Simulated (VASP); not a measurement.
# Ga2O3 (R-3) in VASP: further runs

Runs on Ga2O3. Level: r2SCAN. Tasks: single point.

Program: VASP 6.6.1. These are calculated values, not measurements. Logs are shortened: lines on timing, memory, paths and dates and some standing lists are left out, and cuts for length are marked.

### 1 The cell of the first run

The structure is trigonal, space group R-3 (No. 148). Conventional cell: a = 4.985 Å, b = 4.985 Å, c = 13.442 Å, α = 90.00°, β = 90.00°, γ = 120.00°. Within 2.6 Å of Ga (site symmetry 3) lie 6 O at 1.94 to 1.99 Å. Within 2.5 Å of Ga (site symmetry 3) lie 6 O at 1.88 to 2.22 Å. O (site symmetry 1) has 4 Ga at 1.88 to 2.22 Å within 2.5 Å.

### 2 Single point, r2SCAN (atoms displaced along a vibrational mode)

The input, POSCAR:

```
Ga2O3
1.0
    2.4923023535      1.4389314347      4.4806666158
   -2.4923023535      1.4389314347      4.4806666158
    0.0000000000     -2.8778628693      4.4806666158
Ga O
4 6
Direct
    0.3405236098      0.3405236098      0.3405236098
    0.1297189132      0.1297189132      0.1297189132
    0.6594763902      0.6594763902      0.6594763902
    0.8702810868      0.8702810868      0.8702810868
    0.5495471485      0.9422946581      0.2582996653
    0.2582996653      0.5495471485      0.9422946581
    0.9422946581      0.2582996653      0.5495471485
    0.4504528515      0.0577053419      0.7417003347
    0.7417003347      0.4504528515      0.0577053419
    0.0577053419      0.7417003347      0.4504528515
```

The input, INCAR.step1:

```
PREC     = Accurate       # precision mode
ENCUT    = 520            # plane-wave cutoff, eV
ISMEAR   = 0              # smearing method
SIGMA    = 0.05           # smearing width, eV
LREAL    = F              # projectors in reciprocal space
LASPH    = T              # aspherical terms in the spheres
NELM     = 60             # most SCF steps
NBANDS   = 55             # bands
GGA      = PE             # functional
ALGO     = Normal         # electronic algorithm
EDIFF    = 1E-4           # SCF threshold, eV
LWAVE    = T              # write WAVECAR
LCHARG   = F              # write CHGCAR
```

The input, INCAR.step2:

```
PREC     = Accurate       # precision mode
ENCUT    = 520            # plane-wave cutoff, eV
EDIFF    = 1E-6           # SCF threshold, eV
ISMEAR   = 0              # smearing method
SIGMA    = 0.05           # smearing width, eV
LREAL    = F              # projectors in reciprocal space
LASPH    = T              # aspherical terms in the spheres
NELM     = 60             # most SCF steps
ALGO     = Normal         # electronic algorithm
ISIF     = 2              # what is computed and relaxed
LWAVE    = F              # write WAVECAR
LCHARG   = F              # write CHGCAR
METAGGA  = R2SCAN         # meta-GGA
LMIXTAU  = T            
NBANDS   = 55             # bands
ISTART   = 1
```

The input, KPOINTS:

```
Automatic mesh
0
Gamma
  6 6 6
```

Potentials or basis: VASP PAW PBE potentials, release 64 (Ga_d, O).

Started as:

```console
> cat potpaw_PBE.64/Ga_d/POTCAR potpaw_PBE.64/O/POTCAR > POTCAR
> cp INCAR.step1 INCAR
> mpirun -np 1 vasp_std > vasp.out
> cp INCAR.step2 INCAR
> mpirun -np 1 vasp_std > vasp.out
```

OUTCAR:

```text
PREC = Accurate
   ENCUT = 520
   EDIFF = 1E-6
   ISMEAR = 0
   LREAL = F
   LASPH = T
   NELM = 60
   ISIF = 2
   METAGGA = R2SCAN
   ISTART = 1

 ion  position               nearest neighbor table
   1  0.341  0.341  0.341-   6 1.94   7 1.94   5 1.94   8 1.99   9 1.99  10 1.99   2 2.83   3 2.88
                             3 2.88   3 2.88
   2  0.130  0.130  0.130-   8 1.88  10 1.88   9 1.88   7 2.22   6 2.22   5 2.22   1 2.83
   3  0.659  0.659  0.659-   9 1.94  10 1.94   8 1.94   5 1.99   6 1.99   7 1.99   4 2.83   1 2.88
                             1 2.88   1 2.88
   4  0.870  0.870  0.870-   5 1.88   7 1.88   6 1.88  10 2.22   9 2.22   8 2.22   3 2.83
   5  0.550  0.942  0.258-   4 1.88   1 1.94   3 1.99   2 2.22
   6  0.258  0.550  0.942-   4 1.88   1 1.94   3 1.99   2 2.22
   7  0.942  0.258  0.550-   4 1.88   1 1.94   3 1.99   2 2.22
   8  0.450  0.058  0.742-   2 1.88   3 1.94   1 1.99   4 2.22
   9  0.742  0.450  0.058-   2 1.88   3 1.94   1 1.99   4 2.22
  10  0.058  0.742  0.450-   2 1.88   3 1.94   1 1.99   4 2.22

  LATTYP: Found a trigonal (rhomboedric) cell.
 ALAT       =     5.3252669433
 COS(alpha) =     0.5619247826

  Lattice vectors:

 A1 = (   2.4923023535,   1.4389314347,   4.4806666158)
 A2 = (  -2.4923023535,   1.4389314347,   4.4806666158)
 A3 = (   0.0000000000,  -2.8778628693,   4.4806666158)

Analysis of symmetry for initial positions (statically):
=====================================================================
 Subroutine PRICEL returns:
 Original cell was already a primitive cell.

 Routine SETGRP: Setting up the symmetry group for a
 trigonal (rhombohedral) supercell.

 Subroutine GETGRP returns: Found  6 space group operations
 (whereof  6 operations were pure point group operations)
 out of a pool of 12 trial point group operations.

The static configuration has the point symmetry S_6 .

Analysis of symmetry for dynamics (positions and initial velocities):
=====================================================================
 Subroutine PRICEL returns:
 Original cell was already a primitive cell.

 Routine SETGRP: Setting up the symmetry group for a
 trigonal (rhombohedral) supercell.

 Subroutine GETGRP returns: Found  6 space group operations
 (whereof  6 operations were pure point group operations)
 out of a pool of 12 trial point group operations.

The dynamic configuration has the point symmetry S_6 .

 Subroutine INISYM returns: Found  6 space group operations
 (whereof  6 operations are pure point group operations),
 and found     1 'primitive' translations

----------------------------------------------------------------------------------------

                                     Primitive cell

  volume of cell :      96.4128

  direct lattice vectors                    reciprocal lattice vectors
     2.492302353  1.438931435  4.480666616     0.200617714  0.115826691  0.074393692
    -2.492302353  1.438931435  4.480666616    -0.200617714  0.115826691  0.074393692
     0.000000000 -2.877862869  4.480666616     0.000000000 -0.231653382  0.074393692

  length of vectors
     5.325266943  5.325266943  5.325266943     0.243305797  0.243305797  0.243305797

  position of ions in fractional coordinates (direct lattice)
     0.340523610  0.340523610  0.340523610
     0.129718913  0.129718913  0.129718913
     0.659476390  0.659476390  0.659476390
     0.870281087  0.870281087  0.870281087
     0.549547148  0.942294658  0.258299665
     0.258299665  0.549547148  0.942294658
     0.942294658  0.258299665  0.549547148
     0.450452852  0.057705342  0.741700335
     0.741700335  0.450452852  0.057705342
     0.057705342  0.741700335  0.450452852

  ion indices of the primitive-cell ions
   primitive index   ion index
                 1           1
                 2           2
                 3           3
                 4           4
                 5           5
                 6           6
                 7           7
                 8           8
                 9           9
                10          10

----------------------------------------------------------------------------------------

 KPOINTS: Automatic mesh

Automatic generation of k-mesh.
 Grid dimensions read from file:
 generate k-points for:    6    6    6

 Generating k-lattice:

  Cartesian coordinates                     Fractional coordinates (reciprocal lattice)
     0.033436286  0.019304449  0.012398949     0.166666667  0.000000000  0.000000000
    -0.033436286  0.019304449  0.012398949     0.000000000  0.166666667  0.000000000
     0.000000000 -0.038608897  0.012398949    -0.000000000 -0.000000000  0.166666667

  Length of vectors
     0.040550966  0.040550966  0.040550966

  Shift w.r.t. Gamma in fractional coordinates (k-lattice)
     0.000000000  0.000000000  0.000000000

 Subroutine IBZKPT returns following result:
 ===========================================

 Found     40 irreducible k-points:

 Following reciprocal coordinates:
            Coordinates               Weight
  0.000000  0.000000  0.000000      1.000000
  0.166667 -0.000000 -0.000000      6.000000
  0.333333  0.000000 -0.000000      6.000000
  0.500000 -0.000000 -0.000000      3.000000
  0.166667  0.166667 -0.000000      6.000000
  0.333333  0.166667 -0.000000      6.000000
[... 16 lines left out ...]
  0.333333  0.333333  0.166667      6.000000
  0.500000  0.333333  0.166667      6.000000
 [... further k-points ...]
   k-points           NKPTS =     40   k-points in BZ     NKDIM =     40   number of bands    NBANDS=     55
   number of dos      NEDOS =    301   number of ions     NIONS =     10
   total plane-waves  NPLWV =  64000
   dimension x,y,z NGX =    40 NGY =   40 NGZ =   40
   dimension x,y,z NGXF=    80 NGYF=   80 NGZF=   80
   ions per type =               4   6
   NGX,Y,Z   is equivalent  to a cutoff of  12.49, 12.49, 12.49 a.u.
   NGXF,Y,Z  is equivalent  to a cutoff of  24.97, 24.97, 24.97 a.u.
 SYSTEM =  unknown system
   PREC   = accura    normal or accurate (medium, high low for compatibility)
   ISTART =      1    job   : 0-new  1-cont  2-samecut
   ICHARG =      0    charge: 1-file 2-atom 10-const
   ISPIN  =      1    spin polarized calculation?
   LNONCOLLINEAR =      F non collinear calculations
   LSORBIT =      F    spin-orbit coupling
   LASPH  =      T    aspherical Exc in radial PAW
   ENCUT  =  520.0 eV  38.22 Ry    6.18 a.u.   9.90  9.90  9.90*2*pi/ulx,y,z
   NELM   =     60;   NELMIN=  2; NELMDL=  0     # of ELM steps
   EDIFF  = 0.1E-05   stopping-criterion for ELM
   LREAL  =      F    real-space projection
   EDIFFG = 0.1E-04   stopping-criterion for IOM
   NSW    =      0    number of steps for IOM
   IBRION =     -1    ionic relax: 0-MD 1-quasi-New 2-CG
   NFREE  =      0    steps in history (QN), initial steepest desc. (CG)
   ISIF   =      2    stress and relaxation
   ISYM   =      2    0-nonsym 1-usesym 2-fastsym
   POTIM  = 0.5000    time-step for ionic-motion
   TEBEG  =    0.0;   TEEND  =   0.0 temperature during run
   PSTRESS=    0.0 pullay stress
   NELECT =      88.0000    total number of electrons
   NUPDOWN=      -1.0000    fix difference up-down
   EMIN   =  10.00;   EMAX   =-10.00  energy-range for DOS
   EFERMI =   0.00;   METHOD = LEGACY
   ISMEAR =     0;   SIGMA  =   0.05  broadening in eV -4-tet -1-fermi 0-gaus
   EFERMI_NEDOS =   21; number of points for ismear=-14 and -15
   IALGO  =     38    algorithm
   IMIX   =      4    mixing-type and parameters
     AMIX     =   0.40;   BMIX     =  1.00
     AMIX_MAG =   1.60;   BMIX_MAG =  1.00
  volume/ion in A,a.u.               =       9.64        65.06
  Fermi-wavevector in a.u.,A,eV,Ry     =   1.588026  3.000933 34.311514  2.521825
  Thomas-Fermi vector in A             =   2.687093
   LORBIT       =      0    0 simple, 1 ext, 2 COOP (PROOUT), +10 PAW based schemes
   METAGGA = R2SCAN    functional components
   LHFCALC =     F    Hartree Fock is set to
   AEXX    =    0.0000 exact exchange contribution
   IVDW    =     0    specifies the selected vdW correction
   LEPSILON=     F    determine dielectric tensor
   LRPA    =     F    only Hartree local field effects (RPA)
 non-spin polarized calculation
 Gauss-broadening in eV      SIGMA  =   0.05
  energy-cutoff  :      520.00
  volume of cell :       96.41
 maximum number of plane-waves:      2610
   NGX = 19   NGY = 19   NGZ = 19

 number of electron      88.0000002 magnetization

 Free energy of the ion-electron system (eV)
  ---------------------------------------------------
  ext. energy  EPLUGINS =         0.00000000
  ---------------------------------------------------
  free energy    TOTEN  =      -101.77106661 eV

  energy without entropy =     -101.77106661  energy(sigma->0) =     -101.77106661

 E-fermi :   4.4147     XC(G=0): -13.1508

 val. band max:        4.1107627388   @ k =  -0.1667   0.1667   0.0000
 cond. band min:       7.5735772611   @ k =   0.0000   0.0000   0.0000
 fundamental gap:      3.4628145223
 Fermi energy:         4.4146551807

 k-point     1 :       0.0000    0.0000    0.0000
  band No.  band energies     occupation
      1     -15.8469      2.00000
      2     -13.8910      2.00000
      3     -13.8691      2.00000
      4     -13.8691      2.00000
      5     -13.8547      2.00000
      6     -13.8547      2.00000
[... 47 lines left out ...]
     54      16.2616      0.00000
     55      18.1739      0.00000

 k-point     2 :       0.1667   -0.0000   -0.0000
  band No.  band energies     occupation
      1     -15.7237      2.00000
      2     -14.0307      2.00000
      3     -13.9057      2.00000
      4     -13.8761      2.00000
      5     -13.8605      2.00000
      6     -13.8344      2.00000
[... 47 lines left out ...]
     54      16.8513      0.00000
     55      17.8837      0.00000
[... 1216 lines left out ...]
     54      17.1795      0.00000
     55      17.5303      0.00000

 k-point    24 :       0.5000    0.3333    0.1667
  band No.  band energies     occupation
      1     -15.1826      2.00000
      2     -14.4248      2.00000
      3     -14.0620      2.00000
      4     -14.0092      2.00000
      5     -13.9012      2.00000
      6     -13.8152      2.00000
[... 47 lines left out ...]
     54      17.3134      0.00000
     55      17.4897      0.00000

 [... further k-points ...]

------------------------ aborting loop because EDIFF is reached ----------------------------------------

  FORCE on cell =-STRESS in cart. coord.  units (eV):
  Direction    XX          YY          ZZ          XY          YZ          ZX
  --------------------------------------------------------------------------------------
  -------------------------------------------------------------------------------------
  Total        3.1421883      3.1421883      3.1047473     -0.0000092      0.0000000      0.0000000
  in kB       52.2165393     52.2165393     51.5943477     -0.0001524      0.0000000      0.0000000
  external PRESSURE =      52.0091421 kB  Pullay stress =       0.0000000 kB

 VOLUME and BASIS-vectors are now :
 -----------------------------------------------------------------------------
  energy-cutoff  :      520.00
  volume of cell :       96.41
      direct lattice vectors                 reciprocal lattice vectors
     2.492302353  1.438931435  4.480666616     0.200617714  0.115826691  0.074393692
    -2.492302353  1.438931435  4.480666616    -0.200617714  0.115826691  0.074393692
     0.000000000 -2.877862869  4.480666616     0.000000000 -0.231653382  0.074393692

 POSITION                                       TOTAL-FORCE (eV/Angst)
 -----------------------------------------------------------------------------------
      0.00000      0.00000      4.57732         0.000000      0.000000      1.701975
      0.00000      0.00000      1.74368         0.000000      0.000000      1.074366
      0.00000      0.00000      8.86468         0.000000     -0.000000     -1.701975
      0.00000      0.00000     11.69832         0.000000     -0.000000     -1.074366
     -0.97885      1.40331      7.84180         0.360597      0.033637     -0.087020
     -0.72588     -1.54936      7.84180        -0.209430      0.295468     -0.087020
      1.70472      0.14605      7.84180        -0.151168     -0.329105     -0.087020
      0.97885     -1.40331      5.60020        -0.360597     -0.033637      0.087020
      0.72588      1.54936      5.60020         0.209430     -0.295468      0.087020
     -1.70472     -0.14605      5.60020         0.151168      0.329105      0.087020
 -----------------------------------------------------------------------------------
    total drift:                               -0.000000      0.000000     -0.000000

  FREE ENERGIE OF THE ION-ELECTRON SYSTEM (eV)
  ---------------------------------------------------
  free  energy   TOTEN  =      -101.7710666069 eV

  energy  without entropy=     -101.7710666069  energy(sigma->0) =     -101.77106661
```

It took 14 min on 1 thread of Intel Xeon 6975P-C (Granite Rapids), shared host; peak memory 0.34 GiB.

What came out:

| Item | Value |
| --- | --- |
| Free energy | -101.7711 eV |
| Pressure | 5.2 GPa |
| Largest force | 1.702 eV/Å |
| Band gap on the k mesh | 3.46 eV (least direct gap 3.70 eV) |

Forces in eV/Å, atoms in the order of the input:
```
Ga   0.000  0.000  1.702
Ga   0.000  0.000  1.074
Ga   0.000  0.000 -1.702
Ga   0.000  0.000 -1.074
O    0.361  0.034 -0.087
O   -0.209  0.295 -0.087
O   -0.151 -0.329 -0.087
O   -0.361 -0.034  0.087
O    0.209 -0.295  0.087
O    0.151  0.329  0.087
```

Caveat: the cell differs from its parent crystal (atoms displaced along a vibrational mode); the cell stands under pressure; the PAW data sets were made with another functional, which shifts forces and pressure a little. A k mesh can miss the band edges.

(Continued in part 2 of 2.)
